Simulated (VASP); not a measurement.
# Hf6SiO16 (a cell with a defect) in VASP: further runs

The runs below take Hf6SiO16 (a cell with a defect) through single point, with PBE.

All numbers are computed with VASP 6.6.1; they aren't measurements. Logs are shortened: lines on timing, memory, paths and dates and some standing lists are left out, and cuts for length are marked.

## 1. The cell of the first run

The cell holds a defect, 23 atoms: a = 7.471 Å, b = 6.784 Å, c = 7.336 Å, α = 63.75°, β = 65.72°, γ = 61.72°.

## 2. Single point, PBE

Input file INCAR:

```
ALGO = Normal
EDIFF = 1E-6
ENCUT = 520
GGA = PE
GGA_COMPAT = F
ISIF = 2
ISMEAR = -1
LASPH = T
LCHARG = F
LREAL = F
LWAVE = F
NBANDS = 97
NELECT = 164.0
NELM = 120
PREC = Accurate
SIGMA = 0.01
```

Input file KPOINTS:

```
Automatic mesh
0
Gamma
  1 1 1
  0.25 0.25 0.25
```

Input file POSCAR:

```
Hf6SiO16
1.0
   -0.8929106200      5.2124939800      5.2775973300
    4.2687115500      0.0000000000      5.2725637200
    5.1616221700      5.2124939800     -0.0050336100
Hf Si O
6 1 16
Direct
    0.4486332874      0.2584281605      0.0162474413
    0.9257822767      0.7688613419      0.5096716593
    0.0165472009      0.7712986848      0.9333115459
    0.1059046653      0.2174998283      0.4785597027
    0.5535062501      0.7280497950      0.9623397212
    0.9831082563      0.2211993073      0.0482657886
    0.6504381906      0.4211487765      0.4725470872
    0.0940541111      0.8628301024      0.6052157612
    0.6696103461      0.3431181417      0.0333836552
    0.0980581560      0.4073962325      0.1301366399
    0.6243522758      0.8708860161      0.6547818633
    0.3331384788      0.6451492081      0.9373103746
    0.8403395745      0.1855758348      0.3892451549
    0.3965533604      0.0981947256      0.3251948113
    0.9096027019      0.5722203317      0.8596120033
    0.3004709220      0.0243107811      0.0343051001
    0.8055100074      0.5013570372      0.5080627327
    0.0590825219      0.1092690257      0.8001533865
    0.5571640879      0.6061986021      0.2766323667
    0.1646976912      0.4722522919      0.4812443497
    0.7024358982      0.9585529462      0.9568299030
    0.4838832497      0.3568137263      0.6893770022
    0.9472809307      0.8831825171      0.1959643225
```

Potentials or basis: VASP PAW PBE potentials, release 64 (Hf_pv, Si, O).

On the command line:

```
$ cat potpaw_PBE.64/Hf_pv/POTCAR potpaw_PBE.64/Si/POTCAR potpaw_PBE.64/O/POTCAR > POTCAR
$ mpirun -np 1 vasp_std > vasp.out
```

OUTCAR:

```text
EDIFF = 1E-6
   ENCUT = 520
   GGA = PE
   ISIF = 2
   ISMEAR = -1
   LASPH = T
   LREAL = F
   NELECT = 164.0
   NELM = 120
   PREC = Accurate

 ion  position               nearest neighbor table
   1  0.449  0.258  0.016-  14 1.99   9 2.05  21 2.09  22 2.12  12 2.21  10 2.24  16 2.26   4 3.29
                             5 3.45   3 3.46   5 3.47   7 3.48   6 3.51
   2  0.926  0.769  0.510-  11 1.97  20 1.98  23 2.04   8 2.09  15 2.29  17 2.38  13 2.39   5 3.34
                             4 3.40   3 3.45   6 3.45   4 3.76
   3  0.017  0.771  0.933-  21 2.05   8 2.09  12 2.11  23 2.16  10 2.17  18 2.18  15 2.19   6 3.39
                             4 3.45   2 3.45   1 3.46   5 3.52   6 3.55
   4  0.106  0.217  0.479-  14 1.94  20 1.98  18 2.06  17 2.16   8 2.19  10 2.31  13 2.45   7 3.02
                             1 3.29   2 3.40   3 3.45   6 3.62   2 3.76
   5  0.554  0.728  0.962-  11 1.97  12 2.07  19 2.08  16 2.10   9 2.21  15 2.27  21 2.29   2 3.34
                             6 3.44   1 3.45   1 3.47   3 3.52
   6  0.983  0.221  0.048-  18 2.04  16 2.08  15 2.09   9 2.12  23 2.16  10 2.19  13 2.23   3 3.39
                             5 3.44   7 3.45   2 3.45   1 3.51   3 3.55   4 3.62
   7  0.650  0.421  0.473-  19 1.59  22 1.59  17 1.64  13 1.72   4 3.02   6 3.45   1 3.48
   8  0.094  0.863  0.605-   2 2.09   3 2.09   4 2.19
   9  0.670  0.343  0.033-   1 2.05   6 2.12   5 2.21
  10  0.098  0.407  0.130-   3 2.17   6 2.19   1 2.24   4 2.31
  11  0.624  0.871  0.655-   5 1.97   2 1.97
  12  0.333  0.645  0.937-   5 2.07   3 2.11   1 2.21
  13  0.840  0.186  0.389-   7 1.72   6 2.23   2 2.39   4 2.45
  14  0.397  0.098  0.325-   4 1.94   1 1.99
  15  0.910  0.572  0.860-   6 2.09   3 2.19   5 2.27   2 2.29
  16  0.300  0.024  0.034-   6 2.08   5 2.10   1 2.26
  17  0.806  0.501  0.508-   7 1.64   4 2.16   2 2.38
  18  0.059  0.109  0.800-   6 2.04   4 2.06   3 2.18
  19  0.557  0.606  0.277-   7 1.59   5 2.08
  20  0.165  0.472  0.481-   4 1.98   2 1.98
  21  0.702  0.959  0.957-   3 2.05   1 2.09   5 2.29
  22  0.484  0.357  0.689-   7 1.59   1 2.12
  23  0.947  0.883  0.196-   2 2.04   6 2.16   3 2.16

  LATTYP: Found a base centered monoclinic cell.
 ALAT       =    10.3232492488
 B/A-ratio  =     1.0098552993
 C/A-ratio  =     0.6571515129
 COS(beta)  =    -0.6284796796

  Lattice vectors:

 A1 = (  -5.1616221700,   5.2124939800,   0.0050336100)
 A2 = (  -5.1616221700,  -5.2124939800,   0.0050336100)
 A3 = (   4.2687115500,   0.0000000000,   5.2725637200)

Analysis of symmetry for initial positions (statically):
=====================================================================
 Subroutine PRICEL returns:
 Original cell was already a primitive cell.

 Routine SETGRP: Setting up the symmetry group for a
 base centered monoclinic supercell.

 Subroutine GETGRP returns: Found  1 space group operations
 (whereof  1 operations were pure point group operations)
 out of a pool of  4 trial point group operations.

The static configuration has the point symmetry C_1 .

Analysis of symmetry for dynamics (positions and initial velocities):
=====================================================================
 Subroutine PRICEL returns:
 Original cell was already a primitive cell.

 Routine SETGRP: Setting up the symmetry group for a
 base centered monoclinic supercell.

 Subroutine GETGRP returns: Found  1 space group operations
 (whereof  1 operations were pure point group operations)
 out of a pool of  4 trial point group operations.

The dynamic configuration has the point symmetry C_1 .

 Subroutine INISYM returns: Found  1 space group operations
 (whereof  1 operations are pure point group operations),
 and found     1 'primitive' translations

----------------------------------------------------------------------------------------

                                     Primitive cell

  volume of cell :     283.9399

  direct lattice vectors                    reciprocal lattice vectors
    -0.892910620  5.212493980  5.277597330    -0.096792351  0.095923372  0.078363895
     4.268711550  0.000000000  5.272563720     0.096977163 -0.095923372  0.111147536
     5.161622170  5.212493980 -0.005033610     0.096792351  0.095923372 -0.078363895

  length of vectors
     7.471306207  6.783938862  7.335697803     0.157197177  0.175953511  0.157197177

  position of ions in fractional coordinates (direct lattice)
     0.448633287  0.258428161  0.016247441
     0.925782277  0.768861342  0.509671659
     0.016547201  0.771298685  0.933311546
     0.105904665  0.217499828  0.478559703
     0.553506250  0.728049795  0.962339721
     0.983108256  0.221199307  0.048265789
[... 15 lines left out ...]
     0.483883250  0.356813726  0.689377002
     0.947280931  0.883182517  0.195964322

  ion indices of the primitive-cell ions
   primitive index   ion index
                 1           1
                 2           2
                 3           3
                 4           4
                 5           5
                 6           6
[... 15 lines left out ...]
                22          22
                23          23

----------------------------------------------------------------------------------------

 KPOINTS: Automatic mesh

Automatic generation of k-mesh.
 Grid dimensions read from file:
 generate k-points for:    1    1    1

 Generating k-lattice:

  Cartesian coordinates                     Fractional coordinates (reciprocal lattice)
    -0.096792351  0.095923372  0.078363895     1.000000000  0.000000000  0.000000000
     0.096977163 -0.095923372  0.111147536     0.000000000  1.000000000 -0.000000000
     0.096792351  0.095923372 -0.078363895     0.000000000 -0.000000000  1.000000000

  Length of vectors
     0.157197177  0.175953511  0.157197177

  Shift w.r.t. Gamma in fractional coordinates (k-lattice)
     0.250000000  0.250000000  0.250000000

 Subroutine IBZKPT returns following result:
 ===========================================

 Found      2 irreducible k-points:

 Following reciprocal coordinates:
            Coordinates               Weight
  0.250000  0.250000  0.250000      2.000000
 -0.000000 -0.250000 -0.000000      2.000000
   k-points           NKPTS =      2   k-points in BZ     NKDIM =      2   number of bands    NBANDS=     97
   number of dos      NEDOS =    301   number of ions     NIONS =     23
   total plane-waves  NPLWV = 156800
   dimension x,y,z NGX =    56 NGY =   50 NGZ =   56
   dimension x,y,z NGXF=   112 NGYF=  100 NGZF=  112
   ions per type =               6   1  16
   NGX,Y,Z   is equivalent  to a cutoff of  12.46, 12.25, 12.69 a.u.
   NGXF,Y,Z  is equivalent  to a cutoff of  24.92, 24.51, 25.38 a.u.
 SYSTEM =  unknown system
   PREC   = accura    normal or accurate (medium, high low for compatibility)
   ISTART =      0    job   : 0-new  1-cont  2-samecut
   ICHARG =      2    charge: 1-file 2-atom 10-const
   ISPIN  =      1    spin polarized calculation?
   LNONCOLLINEAR =      F non collinear calculations
   LSORBIT =      F    spin-orbit coupling
   LASPH  =      T    aspherical Exc in radial PAW
   ENCUT  =  520.0 eV  38.22 Ry    6.18 a.u.  13.89 12.61 13.64*2*pi/ulx,y,z
   NELM   =    120;   NELMIN=  2; NELMDL= -5     # of ELM steps
   EDIFF  = 0.1E-05   stopping-criterion for ELM
   LREAL  =      F    real-space projection
   EDIFFG = 0.1E-04   stopping-criterion for IOM
   NSW    =      0    number of steps for IOM
   IBRION =     -1    ionic relax: 0-MD 1-quasi-New 2-CG
   NFREE  =      0    steps in history (QN), initial steepest desc. (CG)
   ISIF   =      2    stress and relaxation
   ISYM   =      2    0-nonsym 1-usesym 2-fastsym
   POTIM  = 0.5000    time-step for ionic-motion
   TEBEG  =    0.0;   TEEND  =   0.0 temperature during run
   PSTRESS=    0.0 pullay stress
   NELECT =     164.0000    total number of electrons
   NUPDOWN=      -1.0000    fix difference up-down
   EMIN   =  10.00;   EMAX   =-10.00  energy-range for DOS
   EFERMI =   0.00;   METHOD = LEGACY
   ISMEAR =    -1;   SIGMA  =   0.01  broadening in eV -4-tet -1-fermi 0-gaus
   EFERMI_NEDOS =   21; number of points for ismear=-14 and -15
   IALGO  =     38    algorithm
   IMIX   =      4    mixing-type and parameters
     AMIX     =   0.40;   BMIX     =  1.00
     AMIX_MAG =   1.60;   BMIX_MAG =  1.00
  volume/ion in A,a.u.               =      12.35        83.31
  Fermi-wavevector in a.u.,A,eV,Ry     =   1.363371  2.576397 25.290237  1.858780
  Thomas-Fermi vector in A             =   2.489780
   LORBIT       =      0    0 simple, 1 ext, 2 COOP (PROOUT), +10 PAW based schemes
   GGA     = PE    functional components
   LHFCALC =     F    Hartree Fock is set to
   AEXX    =    0.0000 exact exchange contribution
   IVDW    =     0    specifies the selected vdW correction
   LEPSILON=     F    determine dielectric tensor
   LRPA    =     F    only Hartree local field effects (RPA)
 non-spin polarized calculation
  energy-cutoff  :      520.00
  volume of cell :      283.94
 maximum number of plane-waves:      7636
 NGX is ok and might be reduce to    56
   NGX = 27   NGY = 25   NGZ = 27

 number of electron     163.9999997 magnetization

 Free energy of the ion-electron system (eV)
  ---------------------------------------------------
  ext. energy  EPLUGINS =         0.00000000
  ---------------------------------------------------
  free energy    TOTEN  =      -202.25877120 eV

  energy without entropy =     -202.25877120  energy(sigma->0) =     -202.25877120

 E-fermi :   2.4927     XC(G=0): -10.8036

 val. band max:        2.1642095471   @ k =   0.2500   0.2500   0.2500
 cond. band min:       6.4138875851   @ k =  -0.0000  -0.2500  -0.0000
 fundamental gap:      4.2496780380
 Fermi energy:         2.4927153855

 k-point     1 :       0.2500    0.2500    0.2500
  band No.  band energies     occupation
      1     -27.7431      2.00000
      2     -27.6764      2.00000
      3     -27.5972      2.00000
      4     -27.5618      2.00000
      5     -27.5265      2.00000
      6     -27.4366      2.00000
[... 86 lines left out ...]
     93       8.2978      0.00000
     94       8.4778      0.00000

 k-point     2 :      -0.0000   -0.2500   -0.0000
  band No.  band energies     occupation
      1     -27.7397      2.00000
      2     -27.6755      2.00000
      3     -27.5980      2.00000
      4     -27.5626      2.00000
      5     -27.5281      2.00000
      6     -27.4436      2.00000
[... 86 lines left out ...]
     93       8.3064      0.00000
     94       8.4842      0.00000
 [bands above 94 left out]

------------------------ aborting loop because EDIFF is reached ----------------------------------------

  FORCE on cell =-STRESS in cart. coord.  units (eV):
  Direction    XX          YY          ZZ          XY          YZ          ZX
  --------------------------------------------------------------------------------------
  -------------------------------------------------------------------------------------
  Total       31.4939980     37.1085757     33.6296242      0.0585734     -0.7659492     -3.2321045
  in kB      177.7100607    209.3912380    189.7606824      0.3305098     -4.3219943    -18.2376807
  external PRESSURE =     192.2873270 kB  Pullay stress =       0.0000000 kB

 VOLUME and BASIS-vectors are now :
 -----------------------------------------------------------------------------
  energy-cutoff  :      520.00
  volume of cell :      283.94
      direct lattice vectors                 reciprocal lattice vectors
    -0.892910620  5.212493980  5.277597330    -0.096792351  0.095923372  0.078363895
     4.268711550  0.000000000  5.272563720     0.096977163 -0.095923372  0.111147536
     5.161622170  5.212493980 -0.005033610     0.096792351  0.095923372 -0.078363895

 POSITION                                       TOTAL-FORCE (eV/Angst)
 -----------------------------------------------------------------------------------
      0.78643      2.42319      3.73020         0.001253      0.018549      0.052542
      5.08614      7.48229      8.93721        -0.027313      0.066426     -0.062122
      8.09508      4.95113      4.14935        -0.069958     -0.039802      0.119016
      3.30402      3.04652      1.70329         0.075162      0.029325      0.025596
      7.58084      7.90134      6.75503        -0.054807      0.056894     -0.061292
      0.31554      5.37603      6.35449         0.008083     -0.034911     -0.027242
[... 15 lines left out ...]
      4.64937      6.11561      4.43159         0.119146      0.170010     -0.085589
      3.93571      5.95916      9.65502         0.031271      0.080733      0.016846
 -----------------------------------------------------------------------------------
    total drift:                                0.000552     -0.000062      0.001023

  FREE ENERGIE OF THE ION-ELECTRON SYSTEM (eV)
  ---------------------------------------------------
  free  energy   TOTEN  =      -202.2587712006 eV

  energy  without entropy=     -202.2587712006  energy(sigma->0) =     -202.25877120
```

It took 3 min on 1 thread of Intel Xeon (Emerald Rapids), shared host; peak memory 0.41 GiB.

What came out:

| Property | Result |
| --- | --- |
| Free energy | -202.2588 eV |
| Largest force | 0.232 eV/Å |

Forces in eV/Å, atoms in the order of the input:
```
Hf   0.001  0.019  0.053
Hf  -0.027  0.066 -0.062
Hf  -0.070 -0.040  0.119
Hf   0.075  0.029  0.026
Hf  -0.055  0.057 -0.061
Hf   0.008 -0.035 -0.027
Si  -0.024  0.009  0.010
O    0.121 -0.052 -0.073
O   -0.114 -0.070  0.079
O   -0.089  0.010  0.088
O   -0.001  0.140  0.014
O    0.135  0.062 -0.096
O   -0.127  0.043  0.003
O    0.038 -0.126 -0.002
O    0.096 -0.014 -0.052
O    0.001 -0.017  0.040
O   -0.020  0.100  0.062
O   -0.051 -0.086 -0.059
O   -0.099 -0.187  0.095
O    0.019 -0.145 -0.037
O    0.032 -0.013 -0.052
O    0.119  0.170 -0.086
O    0.031  0.081  0.017
```

Levels at points of the mesh, in eV from the Fermi level:
```tsv
k point	band 79	band 80	band 81	band 82	band 83	band 84	band 85	band 86
(0.25, 0.25, 0.25)	-0.66	-0.58	-0.41	-0.33	4.06	4.31	4.51	4.80
```

Caveat: the k points lie up to 0.55 Å⁻¹ apart; the cell carries a net charge on a neutralising background, which shifts energy and pressure; the cell is charged against a uniform background, so pressure and absolute levels hang on convention; spin-orbit coupling is left out, which moves the levels of the heavy elements.

## 3. Single point, PBE

Input file INCAR:

```
PREC = Accurate ; ENCUT = 520
EDIFF = 1E-6 ; ISMEAR = -1
SIGMA = 0.01 ; LREAL = F
LASPH = T ; NELM = 120
ALGO = Normal ; ISIF = 2
LWAVE = F ; LCHARG = F
GGA = PE ; NBANDS = 97
NELECT = 164.0 ; GGA_COMPAT = F
```

KPOINTS is that of step 2.

Input file POSCAR:

```
Hf6SiO16
1.0
   -0.8929106200      5.2124939800      5.2775973300
    4.2687115500      0.0000000000      5.2725637200
    5.1616221700      5.2124939800     -0.0050336100
Hf Si O
6 1 16
Direct
    0.4340429475      0.2640483599      0.0082850453
    0.8764930154      0.8473374263      0.4757560283
   -0.0013106240      0.7814278080      0.9168299547
    0.0454967424      0.2252966959      0.4514993232
    0.5263724240      0.6902440716      1.0317742197
    0.9927426590      0.2404923297     -0.0067269399
    0.5133917391      0.3099701681      0.5648698419
    0.0719977644      0.8631175304      0.5869319174
    0.6625279551      0.3312303622      0.0393272439
    0.0787706879      0.4380101235      0.1033569085
    0.5730070241      1.0283248206      0.5889375313
    0.3404123516      0.6493394225      0.9175917871
    0.8715447407      0.1929897402      0.3178432996
    0.3486948977      0.1504761617      0.3225145105
    0.8470728756      0.6144099919      0.8430090763
    0.2799877472     -0.0039773338      0.0691036872
    0.9677112620      0.5282228841      0.4806067656
    0.0620765397      0.1012862868      0.7667223072
    0.4742439638      0.5285474870      0.3484539647
    0.2950572028      0.3631607461      0.7523983954
    0.6647404088      0.9216159542      1.0080340891
    0.6746675949      0.3103617760      0.6605870887
    0.9396712436      0.8981457230      0.1603223530
```

Potentials or basis: VASP PAW PBE potentials, release 64 (Hf_pv, Si, O).

On the command line:

```
$ cat potpaw_PBE.64/Hf_pv/POTCAR potpaw_PBE.64/Si/POTCAR potpaw_PBE.64/O/POTCAR > POTCAR
$ mpirun -np 1 vasp_std > vasp.out
```

It took 2.1 min on 1 thread of Intel Xeon 8481C, shared host; peak memory 0.41 GiB.

It converged, with:

```
Free energy   : -201.1451 eV
Largest force : 0.208 eV/Å
```

Forces on the atoms (eV/Å):
```
Hf  -0.006  0.054  0.005
Hf  -0.073  0.033  0.098
Hf   0.118  0.099  0.090
Hf   0.052  0.006  0.007
Hf   0.009  0.076 -0.040
Hf  -0.065  0.139 -0.102
Si  -0.056 -0.112 -0.091
O    0.068 -0.077 -0.075
O   -0.127 -0.086  0.103
O   -0.131  0.007  0.078
O   -0.083  0.113  0.063
O    0.053  0.119 -0.075
O   -0.127  0.125  0.094
O    0.033 -0.145 -0.056
O    0.088  0.093 -0.046
O    0.051  0.047  0.094
O    0.041 -0.095 -0.060
O    0.125 -0.127 -0.016
O   -0.105 -0.161  0.079
O    0.071 -0.121 -0.107
O   -0.019 -0.060  0.064
O    0.087 -0.014 -0.073
O   -0.004  0.087 -0.034
```

Levels at points of the mesh, in eV from the Fermi level:
| k point | band 80 | band 81 | band 82 | band 83 | band 84 | band 85 |
| --- | --- | --- | --- | --- | --- | --- |
| (0.25, 0.25, 0.25) | -0.52 | -0.42 | -0.27 | 4.13 | 4.30 | 4.41 |

Caveat: the k points lie up to 0.55 Å⁻¹ apart; the cell carries a net charge on a neutralising background, which shifts energy and pressure; the cell is charged against a uniform background, so pressure and absolute levels hang on convention; spin-orbit coupling is left out, which moves the levels of the heavy elements.
